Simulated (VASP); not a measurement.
Input of a VASP 6.6.1 run:

File INCAR:

```
PREC     = Accurate       # precision mode
ENCUT    = 520            # plane-wave cutoff, eV
EDIFF    = 1E-6           # SCF threshold, eV
ISMEAR   = 0              # smearing method
SIGMA    = 0.05           # smearing width, eV
LREAL    = Auto         
LASPH    = True           # aspherical terms in the spheres
NELM     = 150            # most SCF steps
ALGO     = Normal         # electronic algorithm
ISIF     = 2              # what is computed and relaxed
LWAVE    = False          # write WAVECAR
LCHARG   = False          # write CHGCAR
ISPIN    = 2              # spin polarisation
MAGMOM   = 0 0 0 0 0 0 0 0 0 0 0 0 0 0 0 0 0 0 0 0 1 # initial moments
LORBIT   = 11             # projections on sites
GGA      = PE             # functional
IVDW     = 12             # dispersion correction
NBANDS   = 56             # bands
```

Contents of KPOINTS:

```
regular mesh
0
Gamma
  3 3 1
```

Contents of POSCAR:

```
H4C17
1.0
    5.0487420000      0.0000000000      0.0000000000
    2.5243710000      4.3723390000      0.0000000000
    0.0000000000      0.0000000000     15.6764260000
H C
4 17
Direct
    0.1666667000      0.1666667000      0.0637901000
    0.6666667000      0.1666667000      0.0637901000
    0.1666667000      0.6666667000      0.0637901000
    0.6666667000      0.6666667000      0.0637901000
    0.1666667000      0.1666667000      0.1339591000
    0.6666667000      0.1666667000      0.1339591000
    0.1666667000      0.6666667000      0.1339591000
    0.6666667000      0.6666667000      0.1339591000
   -0.1666667000      0.3333333000      0.1668292000
    0.3333333000      0.3333333000      0.1668292000
   -0.1666667000      0.8333333000      0.1668292000
    0.3333333000      0.8333333000      0.1668292000
   -0.1718139929      0.3359413038      0.2640679043
    0.3357322552      0.3358958199      0.2641201732
   -0.1667842533      0.8333064423      0.2884661733
    0.3358205158      0.8282502723      0.2641252664
    0.0122625521      0.0125596934      0.3022719149
    0.4747150548      0.0126475464      0.3023821702
    0.0123512308      0.4749870615      0.3023191382
    0.5000491104      0.4998867867      0.2883874453
    0.1664494942      0.1665750349      0.3649283943
```

Potentials or basis: VASP PAW PBE potentials, release 64 (H, C).

Command:

```console
$ cat potpaw_PBE.64/H/POTCAR potpaw_PBE.64/C/POTCAR > POTCAR
$ mpirun -np 1 vasp_std > vasp.out
```

**Question.** Predict the largest force.

**Answer.** 1.931 eV/Å.

**Question.** Estimate the site moments.

**Answer.** H -0.00, +0.00; C +0.00, +0.01, -0.00, +0.04, +0.15 μB.

Forces in eV/Å, atoms in the order of the input:
```
H    0.000  0.000 -0.110
H    0.000 -0.058 -0.123
H   -0.050  0.029 -0.123
H    0.050  0.029 -0.123
C    0.000 -0.001  1.008
C   -0.001 -0.181  1.615
C   -0.156  0.090  1.616
C    0.157  0.091  1.611
C    0.129 -0.072 -1.926
C   -0.132 -0.076 -1.909
C   -0.007  0.000  0.172
C    0.002  0.148 -1.908
C   -0.216  0.104  0.315
C    0.216  0.118  0.303
C   -0.001  0.013 -0.030
C   -0.010 -0.242  0.297
C    0.023 -0.013 -0.012
C    0.001 -0.016 -0.042
C    0.012 -0.001 -0.020
C   -0.014  0.031 -0.259
C   -0.002  0.008 -0.352
```

Caveat: the k points lie up to 0.48 Å⁻¹ apart.

Time and hardware: the PBE+D3(BJ) single point behind this (21 atoms in its input) took 14 min on one MPI rank of Intel Xeon Platinum 8488C (Sapphire Rapids). The host was shared with other jobs.
